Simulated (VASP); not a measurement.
Set up this calculation in VASP 6.6.1, as the native input.

* Task: single point
* Functional: PBE
* Potentials or basis: VASP PAW PBE potentials, release 64 (Be, S)
* Cutoff: 600 eV
* k mesh: 7 × 7 × 5
* Occupations: gaussian, width 0.2 eV
* Spin: no spin polarisation
* Dipole correction: no
* Further INCAR settings: ALGO = Normal; EDIFF = 1e-06; NBANDS = 12

The structure of Be2S lies in POSCAR:

```
Be2S
1.0
    4.3563506367     -0.0000000037      0.0000000000
   -2.1781753151      3.7727103210      0.0000000000
    0.0000000000      0.0000000000      5.7572661635
Be S
2 1
Direct
    0.0000000000      0.0000000000      0.6965871280
    0.0000000000      0.0000000000      0.0513068528
    0.0000000000      0.0000000000      0.3739446792
```

The cell was generated, and may not be a known phase.

One way to write it, as run:

INCAR

```
SYSTEM = Be2S
  PREC = Accurate
  ENCUT = 600
  EDIFF = 1E-6
  ISMEAR = 0
  SIGMA = 0.2
  LREAL = .FALSE.
  LASPH = .TRUE.
  NELM = 120
  ALGO = Normal
  ISIF = 2
  LWAVE = .FALSE.
  LCHARG = .TRUE.
  GGA = PE
  LELF = .TRUE.
  LVHAR = .TRUE.
  NBANDS = 12
  GGA_COMPAT = .FALSE.
```

KPOINTS

```
Automatic mesh
0
G
  7 7 5
  0 0 0
```

Potentials or basis: VASP PAW PBE potentials, release 64 (Be, S).

Run with:

```console
$ cat potpaw_PBE.64/Be/POTCAR potpaw_PBE.64/S/POTCAR > POTCAR
$ mpirun -np 1 vasp_std > vasp.out
```

Results of the run:

- Pressure: 0.3 GPa
- Largest force: 0.036 eV/Å
- Band gap on the k mesh: 2.11 eV (least direct gap 2.17 eV)

Caveat: this functional lacks dispersion, which binds layers or chains, so the pressure and a relaxed spacing across them are unreliable.

Wall time 18 s on 1 thread of Intel Xeon 8481C, on a shared host, peak memory 0.24 GiB.
